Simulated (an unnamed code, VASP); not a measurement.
**One calculation of AlAs, two programs**

```
Al As
1.0
     0.02830    2.84455    2.84455
     2.84455    0.02830    2.84455
     2.84455    2.84455    0.02830
Al As
1 1
Direct
  0.00000 0.00000 0.00000
  0.75000 0.75000 0.75000
```

Change from the starting cell: equal xy, yz and zx shear strains of +1 %, PAW files.

Alike in both runs: task electric field gradients; functional PBEsol; k mesh 10 × 10 × 10; occupations fermi-dirac, width 0.05 eV; no spin polarisation.

|  | VASP | unnamed code |
| --- | --- | --- |
| version | VASP 6.6.1 | unnamed code |
| potentials or method | VASP PAW PBE potentials, release 64 (Al, As) | PAW with the unnamed code's default frozen-core files, scalar-relativistic |
| plane-wave cutoff (eV) | 400 | 420 |
| valence electrons in the cell | 8 | 18 |

```csv
,VASP,unnamed code,unnamed code less VASP
pressure (GPa),0.8,0.6,-0.26
"traceless stress, the component that is largest in VASP (GPa)",-0.76,-0.75,+0.009
rms of the force components (eV/Å),0.079,0.077,-0.0018
size of Vzz on the site where it differs most (V/Å²),10.1,10.0,-0.19
```

VASP's potentials were made for PBE, not for PBEsol. Atom by atom the forces differ by 0.002 eV/Å (rms over components). The functional is the same, so the differences come from potentials, cutoffs and numerics. VASP's potentials hold 8 valence electrons a cell and the unnamed code's 18, so a difference there can come from the potentials and not from the codes.

Time and hardware:

|  | VASP | unnamed code |
| --- | --- | --- |
| wall time | not given | 11 s |
| run on | 1 core | 1 thread |
| processor | Intel Xeon 6975P-C (Granite Rapids) | Arm Neoverse V1 |
| launch command | `mpirun -np 1 vasp_std > vasp.out` | `dft run input.yaml --threads 1 --pin off --max-ram 3072MiB --backend cpu --events-out ev --progress --plain --runs-dir out` |

Each time is that of a single run on a host shared with other jobs, which can slow it. A time includes anything else that the run computed. The unnamed code was a development build. These times show the scale of the cost.
